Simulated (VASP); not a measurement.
Set up this calculation in VASP 6.6.1, as the native input.

```yaml
Task: relaxation of cell and atoms
Functional: r2SCAN
Potentials_or_basis: VASP PAW PBE potentials, release 64 (Zr_sv, O)
Cutoff: 600 eV
k_mesh: 8 × 8 × 12
Occupations: gaussian, width 0.1 eV
Spin: no spin polarisation
Dipole_correction: no
Further_INCAR_settings: ALGO = Normal; EDIFF = 1e-06; IBRION = 2; EDIFFG = -0.01; NSW = 100; ISIF = 3
```

Zr2O:

```xyz
6
Lattice="5.4149 0.0000 0.0000 0.0000 5.4149 0.0000 0.0000 0.0000 3.2852" Properties=species:S:1:pos:R:3 pbc="T T T"
Zr    1.5514    1.5514    0.0000
Zr    1.1560    4.2589    1.6426
Zr    3.8635    3.8635    0.0000
Zr    4.2589    1.1560    1.6426
O     0.0000    0.0000    0.0000
O     2.7075    2.7075    1.6426
```

One way to write it, as run:

POSCAR

```
Zr2O
1.0
    5.4149104562      0.0000000000      0.0000000000
    0.0000000000      5.4149104562      0.0000000000
    0.0000000000      0.0000000000      3.2851915414
Zr O
4 2
Direct
    0.2865141263      0.2865141263      0.0000000000
    0.2134858737      0.7865141263      0.5000000000
    0.7134858737      0.7134858737      0.0000000000
    0.7865141263      0.2134858737      0.5000000000
    0.0000000000      0.0000000000      0.0000000000
    0.5000000000      0.5000000000      0.5000000000
```

INCAR.step1

```
PREC = Accurate ; ENCUT = 600
ISMEAR = 0 ; SIGMA = 0.1
LREAL = F ; LASPH = T
NELM = 100 ; GGA = PE
ALGO = Normal ; EDIFF = 1E-4
LWAVE = T ; LCHARG = F
KPAR = 4
```

INCAR.step2

```
PREC = Accurate ; ENCUT = 600
EDIFF = 1E-6 ; ISMEAR = 0
SIGMA = 0.1 ; LREAL = F
LASPH = T ; NELM = 100
ALGO = Normal ; ISIF = 3
LWAVE = F ; LCHARG = F
METAGGA = R2SCAN ; LMIXTAU = T
IBRION = 2 ; NSW = 100
EDIFFG = -0.01 ; ISTART = 1
KPAR = 4
```

KPOINTS

```
Automatic mesh
0
Gamma
  8 8 12
```

Potentials or basis: VASP PAW PBE potentials, release 64 (Zr_sv, O).

Launch:

```console
$ cat potpaw_PBE.64/Zr_sv/POTCAR potpaw_PBE.64/O/POTCAR > POTCAR
$ cp INCAR.step1 INCAR
$ mpirun -np 4 vasp_std > vasp.out
$ cp INCAR.step2 INCAR
$ mpirun -np 4 vasp_std > vasp.out
```

Results of the run:

The relaxed volume is 16.03 Å³/atom and the relaxed cell is a = 5.406 Å, b = 5.406 Å, c = 3.292 Å, α = 90.00°, β = 90.00°, γ = 90.00°. The space group after relaxing (to 0.1 Å) is P4_2/mnm (No. 136) and the energy gained by relaxing is 1.3 meV/atom. The ionic steps are 5. The pressure after relaxing is 0.0 GPa and the largest force after relaxing is 0.004 eV/Å. The band gap on the k mesh is zero (bands 30 and 31 overlap by 0.79 eV).

Caveat: the PAW data sets were made with another functional, which shifts forces and pressure a little.

Run time: 14 min on 4 MPI ranks on Intel(R) Xeon(R) 6975P-C (Granite Rapids), with other jobs on the host, peak memory 0.51 GiB a rank.
